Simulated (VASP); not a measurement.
Runs of VASP 6.6.1 on Mo. The structure is that of space group Im-3m (No. 229), or close to it. The cells are those of the table. 

```tsv
level	cell	k mesh	cutoff (eV)	grid for exact exchange (PRECFOCK)	share of exact exchange	gap on the mesh (eV)	pressure (GPa)
B3LYP	a = 3.157, b = 2.728, c = 2.730 Å, angles 71.1, 124.0, 125.4°, 1 atom	6 × 6 × 5	400	Normal	0.2	none	(a)
PBEsol	a = 3.120, b = 2.715, c = 2.691 Å, angles 70.6, 125.3, 125.1°, 1 atom	11 × 11 × 10	520	-	-	none	2.5
PBEsol	a = 3.029, b = 2.636, c = 2.630 Å, angles 70.5, 125.5, 125.1°, 1 atom	11 × 11 × 10	520	-	-	none	30.8
PBEsol	a = 3.109, b = 2.705, c = 2.682 Å, angles 70.6, 125.3, 125.1°, 1 atom	11 × 11 × 10	520	-	-	none	5.6
PBEsol	a = 3.128, b = 2.722, c = 2.697 Å, angles 70.6, 125.3, 125.1°, 1 atom	11 × 11 × 10	520	-	-	none	0.6
PBEsol	a = 3.058, b = 2.661, c = 2.649 Å, angles 70.6, 125.4, 125.1°, 1 atom	11 × 11 × 10	520	-	-	none	20.7
PBEsol	a = 3.091, b = 2.690, c = 2.670 Å, angles 70.6, 125.3, 125.1°, 1 atom	11 × 11 × 10	520	-	-	none	(b)
```

Alike in all rows: task single point; potentials or basis VASP PAW PBE potentials, release 64 (Mo_sv); no spin polarisation; smearing fermi-dirac 0.05 eV.

Question: Fill in the values left out.

Answer: (a) 0.3; (b) 10.6.

Caveats: some runs use coarse meshes; the PAW data sets were made with another functional, which shifts forces and pressure a little; the cell stands under pressure (at least some runs).

A k mesh can miss the band edges, and the runs leave out spin-orbit coupling on Mo.

A gap of «none» marks levels without a gap at the run's occupations.

Wall times: PBEsol single point (6 runs), 17 to 20 s each on one MPI rank of Intel Xeon Platinum 8559C (Emerald Rapids); B3LYP single point, 24 min on one MPI rank of Intel Xeon 8259CL. Launch command: `mpirun -np 1 vasp_std > vasp.out`. Each time covers all that its run computed. The hosts were shared with other jobs.
